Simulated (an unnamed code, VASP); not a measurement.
**KCl in VASP and in the unnamed code**

```xyz
2
Lattice="3.7708 0.0000 0.0000 0.0000 3.7708 0.0000 0.0000 0.0000 3.7708" Properties=species:S:1:pos:R:3 pbc="T T T"
K     0.0000    0.0000    0.0000
Cl    1.8854    1.8854    1.8854
```

Alike in both runs: task single point; functional r2SCAN0; k mesh 6 × 6 × 6; no spin polarisation.

```csv
,VASP,unnamed code
version,VASP 6.6.1,unnamed code
potentials or method,"VASP PAW PBE potentials, release 64 (K_sv, Cl)","plane waves, PAW"
plane-wave cutoff (eV),520,500
occupations,"gaussian, width 0.01 eV",fixed
valence electrons in the cell,16,16
```

|  | VASP | unnamed code | unnamed code less VASP |
| --- | --- | --- | --- |
| gap on the k mesh at the Fermi level (eV) | 7.54 | 7.53 | -0.007 |
| pressure (GPa) | -0.2 | -0.2 | +0.02 |

VASP's potentials were made for PBE, not for r2SCAN0. The unnamed code's warnings: stress exchange threshold loose, stress scf threshold loose.

Cost of the runs:

|  | VASP | unnamed code |
| --- | --- | --- |
| wall time | not given | 49 s |
| run on | 1 core | 2 threads |
| processor | Intel Xeon Platinum 8375C (Ice Lake) | not recorded |
| launch command | `mpirun -np 1 vasp_std > vasp.out` | `dft run input.yaml --threads 2 --pin off --max-ram 2211MiB --backend cpu --events-out ev --progress --plain --runs-dir out` |

Each run was timed once on a host shared with other jobs, which can slow it. A run may also have computed things that aren't shown. The unnamed code was a development build. These times show the scale of the cost.
